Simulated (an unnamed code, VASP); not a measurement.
This is a calculation of AgBr for the unnamed code.

File input.yaml:

```yaml
crystal:
  lattice:
    - [0.0, 2.8891581698, 2.8891581698]
    - [2.8891581698, 0.0, 2.8891581698]
    - [2.8891581698, 2.8891581698, 0.0]
  atoms:
    - { symbol: Ag, position: [0.0, 0.0, 0.0] }
    - { symbol: Br, position: [0.5, 0.5, 0.5] }
hamiltonian:
  xc: rpbe
  pseudopotentials: { kind: paw }
  dispersion: d4
kpoints:
  mp_grid: { grid: [8, 8, 8] }
scf:
  occupations: { method: fermi_dirac, width: 0.05 }
output:
  forces: true
  stress: true
  eigenvalues: true
```

Potentials or basis: unnamed-code PAW.

The run is started by

```sh
$ dft run input.yaml --threads 2 --pin off --max-ram 5120MiB --backend cpu --events-out ev --progress --plain --runs-dir out
```

Task: Translate it to VASP 6.6.1. Potentials there: VASP PAW PBE potentials, release 64 (Ag, Br).

Result: As run (the cutoff follows the program's own potentials):

File INCAR:

```
ALGO = Normal
EDIFF = 1E-6
ENCUT = 500
GGA = RP
GGA_COMPAT = F
ISIF = 2
ISMEAR = -1
IVDW = 13
LASPH = T
LCHARG = T
LELF = T
LREAL = F
LVHAR = T
LWAVE = F
NBANDS = 16
NELM = 120
PREC = Accurate
SIGMA = 0.05
```

KPOINTS

```
k-points
0
Gamma
  8 8 8
```

Contents of POSCAR:

```
AgBr
1.0
    0.0000000000      2.8891581698      2.8891581698
    2.8891581698      0.0000000000      2.8891581698
    2.8891581698      2.8891581698      0.0000000000
Ag Br
1 1
Direct
    0.0000000000      0.0000000000      0.0000000000
    0.5000000000      0.5000000000      0.5000000000
```

Potentials or basis: VASP PAW PBE potentials, release 64 (Ag, Br).

The run is started by

```bash
$ cat potpaw_PBE.64/Ag/POTCAR potpaw_PBE.64/Br/POTCAR > POTCAR
$ mpirun -np 1 vasp_std > vasp.out
```

Both were run:

|  | VASP | unnamed code | unnamed code less VASP |
| --- | --- | --- | --- |
| gap on the k mesh at the Fermi level (eV) | 0.85 | 0.85 | +0.006 |
| least direct gap on the mesh (eV) | 2.71 | 2.72 | +0.003 |
| pressure (GPa) | -1.1 | -1.1 | +0.05 |

VASP's potentials were made for PBE, not for RPBE. VASP's potentials hold 18 valence electrons a cell and the unnamed code's 26, so a difference there can come from the potentials and not from the codes.

Time and hardware:

|  | unnamed code | VASP |
| --- | --- | --- |
| wall time | 0.95 s | not given |
| run on | 2 threads | 1 core |
| processor | Arm Neoverse V1 | Intel Xeon Platinum 8488C (Sapphire Rapids) |
| launch command | `dft run input.yaml --threads 2 --pin off --max-ram 5120MiB --backend cpu --events-out ev --progress --plain --runs-dir out` | `mpirun -np 1 vasp_std > vasp.out` |

Each run was timed once on a host shared with other jobs, which can slow it. A run may also have computed things that aren't shown. The unnamed code was a development build. These times show the scale of the cost.
